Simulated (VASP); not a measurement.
## BeZn15O15 (a cell with a defect) (vacancy hop of O beside Be): single point with PBE

Crystal: BeZn15O15 (a cell with a defect) (vacancy hop of O beside Be).

```
Zn O Be
1.0
     6.55983    0.00000    0.00000
    -3.27991    5.68098    0.00000
     0.00000    0.00000   10.58810
Zn O Be
15 15 1
Direct
  0.32493 0.16281 0.20583
  0.16207 0.33289 0.99544
  0.35191 0.17629 0.74869
  0.14151 0.36292 0.51495
  0.33375 0.66721 0.24249
  0.16207 0.82985 0.99544
  0.34636 0.67352 0.76107
  0.14152 0.77932 0.51494
  0.82516 0.16927 0.25603
  0.67293 0.33680 0.99697
  0.83218 0.16651 0.74979
  0.82517 0.65659 0.25603
  0.67488 0.83778 0.00625
  0.83218 0.66634 0.74979
  0.66254 0.83162 0.50550
  0.15653 0.33051 0.18900
  0.33623 0.16845 0.93671
  0.17617 0.33680 0.69100
  0.33667 0.66867 0.43383
  0.15654 0.82671 0.18901
  0.33878 0.66973 0.94544
  0.17618 0.84004 0.69099
  0.81340 0.19270 0.45172
  0.66073 0.33071 0.18622
  0.83194 0.16643 0.93442
  0.68010 0.34039 0.65963
  0.81341 0.62140 0.45172
  0.67296 0.83683 0.19760
  0.83194 0.66619 0.93442
  0.67012 0.83540 0.68826
  0.74078 0.37074 0.51584
```

```
Program                : VASP 6.6.1
Task                   : single point
Functional             : PBE
Potentials or basis    : VASP PAW PBE potentials, release 64 (Zn, O, Be)
Cutoff                 : 520 eV
k mesh                 : 1 × 1 × 1
Occupations            : fermi-dirac, width 0.01 eV
Spin                   : no spin polarisation
Dipole correction      : no
Charge                 : 2
Further INCAR settings : LREAL = Auto; ALGO = Normal; EDIFF = 1e-06; NBANDS = 157; NELECT = 270.0
```

```yaml
Largest_force: 0.050 eV/Å
```

Forces in eV/Å, atoms in the order of the input:
```
Zn   0.002  0.001  0.019
Zn   0.004 -0.004  0.005
Zn   0.018  0.011 -0.007
Zn   0.022 -0.018 -0.034
Zn  -0.004 -0.002  0.004
Zn   0.000  0.006  0.005
Zn  -0.007 -0.005 -0.013
Zn  -0.003  0.028 -0.035
Zn   0.001  0.004  0.022
Zn  -0.003 -0.001  0.003
Zn  -0.007  0.011 -0.015
Zn   0.004 -0.002  0.022
Zn   0.002  0.001  0.005
Zn   0.007 -0.012 -0.014
Zn   0.020  0.011 -0.038
O   -0.024  0.010  0.004
O    0.001  0.000  0.008
O    0.006  0.000  0.043
O    0.023  0.014 -0.042
O   -0.004 -0.025  0.005
O    0.007  0.004  0.026
O    0.002  0.004  0.044
O   -0.029 -0.020 -0.011
O    0.016  0.009  0.003
O   -0.003 -0.007  0.011
O   -0.001 -0.004 -0.030
O   -0.033 -0.016 -0.011
O    0.005  0.005 -0.004
O   -0.007  0.002  0.011
O    0.002  0.002  0.013
Be  -0.018 -0.011  0.000
```

Levels at points of the mesh, in eV from the Fermi level:
```
           k point  band 132  band 133  band 134  band 135  band 136  band 137  band 138  band 139
(0.00, 0.00, 0.00)     -0.51     -0.51     -0.14     -0.13      0.12      2.14      2.79      3.30
```

It took 110 s on 1 thread of Intel(R) Xeon(R) 6975P-C (Granite Rapids), on a shared host, peak memory 0.45 GiB.

Caveat: the k points lie up to 1.11 Å⁻¹ apart; the cell carries a net charge on a neutralising background, which shifts energy and pressure; the cell is charged against a uniform background, so pressure and absolute levels hang on convention.
